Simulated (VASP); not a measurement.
**TlCl: single point with PBE**

TlCl:

```
Tl Cl
1.0
     3.83400    0.00000    0.00000
     0.00000    3.83400    0.00000
     0.00000    0.00000    3.83400
Tl Cl
1 1
Direct
  0.00000 0.00000 0.00000
  0.50000 0.50000 0.50000
```

* Program: VASP 6.6.1
* Task: single point
* Functional: PBE
* Potentials or basis: VASP PAW PBE potentials, release 64 (Tl_d, Cl)
* Cutoff: 500 eV
* k mesh: 6 × 6 × 6
* Occupations: fermi-dirac, width 0.05 eV
* Spin: no spin polarisation
* Dipole correction: no
* Further INCAR settings: ALGO = Normal; EDIFF = 1e-06; NBANDS = 17

- Pressure: 1.2 GPa
- Band gap on the k mesh: 2.08 eV

Levels at points of the mesh, in eV from the valence-band top:
| k point | band 7 | band 8 | band 9 | band 10 | band 11 | band 12 | band 13 | band 14 |
| --- | --- | --- | --- | --- | --- | --- | --- | --- |
| (0.00, 0.00, 0.00) | -4.56 | -1.53 | -1.53 | -1.53 | 7.82 | 7.82 | 7.82 | 7.84 |
| (0.50, 0.00, 0.00) | -5.45 | -1.10 | -1.10 | 0.00 | 2.08 | 6.57 | 6.57 | 8.79 |
| (0.50, 0.50, 0.00) | -3.36 | -2.99 | -2.99 | -1.05 | 4.89 | 4.89 | 8.44 | 8.47 |
| (0.50, 0.50, 0.50) | -2.16 | -2.02 | -2.02 | -2.02 | 2.54 | 2.54 | 2.54 | 12.85 |

Wall time 12 s on 1 thread of Intel(R) Xeon(R) Platinum 8488C (Sapphire Rapids), with other jobs on the host, peak memory 0.16 GiB.

Caveat: spin-orbit coupling is left out, which moves the levels of the heavy elements. A k mesh can miss the band edges.
